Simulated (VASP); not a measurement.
Cu: single point with LDA

System: Cu, a slab with vacuum.

```
Cu
1.0
     4.97515    0.00000    0.00000
     0.00000    4.97515    0.00000
     0.00000    0.00000   18.91789
Cu
13
Cartesian
  1.2438 1.2438 4.0000
  1.2438 3.7314 4.0000
  3.7314 1.2438 4.0000
  3.7314 3.7314 4.0000
  0.0000 0.0000 5.7089
  0.0000 2.4876 5.7089
  2.4876 0.0000 5.7089
  2.4876 2.4876 5.7089
  1.2438 1.2438 7.4179
  1.2438 3.7314 7.4179
  3.7314 1.2438 7.4179
  3.7314 3.7314 7.4179
  1.6584 2.4876 9.2405
```

```
Program             : VASP 6.6.1
Task                : single point
Functional          : LDA
Potentials or basis : VASP PAW LDA potentials, release 64 (Cu)
Cutoff              : 520 eV
k mesh              : 6 × 6 × 1
Occupations         : gaussian, width 0.1 eV
Spin                : no spin polarisation
```

The largest force is 0.544 eV/Å and the band gap on the k mesh is zero (an odd number of electrons rules out a gap without spin polarisation).

Forces in eV/Å, atoms in the order of the input:
```
Cu   0.023  0.048 -0.038
Cu   0.023 -0.048 -0.038
Cu  -0.023  0.043 -0.067
Cu  -0.023 -0.043 -0.067
Cu   0.066  0.000  0.001
Cu  -0.050  0.000 -0.195
Cu  -0.065  0.000 -0.115
Cu   0.050  0.000 -0.253
Cu  -0.128 -0.362 -0.085
Cu  -0.128  0.362 -0.085
Cu  -0.142  0.133  0.439
Cu  -0.142 -0.133  0.439
Cu   0.541  0.000  0.062
```

Levels at points of the mesh, in eV from the Fermi level:
| k point | band 69 | band 70 | band 71 | band 72 | band 73 | band 74 |
| --- | --- | --- | --- | --- | --- | --- |
| (0.00, 0.00, 0.00) | -0.27 | -0.23 | -0.22 | -0.15 | -0.11 | -0.06 |
| (0.50, 0.00, 0.00) | -1.30 | -0.44 | 0.35 | 0.97 | 1.00 | 1.04 |
| (0.00, 0.50, 0.00) | -1.36 | -0.37 | 0.33 | 0.98 | 0.99 | 1.02 |
| (0.50, 0.50, 0.00) | -1.45 | -1.03 | -0.68 | -0.61 | -0.58 | 0.77 |

Wall time 19 min on 1 thread of Intel(R) Xeon(R) 6975P-C (Granite Rapids) (shared host), peak memory 0.62 GiB.
